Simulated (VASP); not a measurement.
A run of VASP 6.6.1 is set up as follows.

Contents of INCAR:

```
PREC = Accurate ; ENCUT = 600
EDIFF = 1E-6 ; ISMEAR = 0
SIGMA = 0.2 ; LREAL = F
LASPH = T ; NELM = 120
ALGO = Normal ; ISIF = 2
LWAVE = F ; LCHARG = F
GGA = PE ; NBANDS = 26
GGA_COMPAT = F
```

File KPOINTS:

```
regular mesh
0
Gamma
  7 5 4
```

POSCAR

```
Os3Au
1.0
    2.6812996553      0.0000000000      0.0000000000
    0.0000000000      4.6802426008      0.0000000000
    0.0000000000      0.0000000000      5.0814652659
Os Au
3 1
Direct
    0.0000000000      0.0000000000      0.2562898859
    0.0000000000      0.0000000000      0.7437101141
    0.0000000000      0.5000000000      0.5000000000
    0.5000000000      0.5000000000      0.0000000000
```

Potentials or basis: VASP PAW PBE potentials, release 64 (Os, Au).

Command:

```console
$ cat potpaw_PBE.64/Os/POTCAR potpaw_PBE.64/Au/POTCAR > POTCAR
$ mpirun -np 1 vasp_std > vasp.out
```

(1) Estimate the band gap on the k mesh.

(2) Estimate the largest force.

(3) Estimate the pressure.

Answers

(1) zero (an odd number of electrons rules out a gap without spin polarisation).

(2) 0.038 eV/Å.

(3) -0.2 GPa.

Caveat: spin-orbit coupling is left out, which moves the levels of the heavy elements.

Run time: the PBE single point behind this (4 atoms in its input) took 1.9 min (wall time) on one MPI rank of Intel Xeon 8481C. The host was shared, so the time is rough.
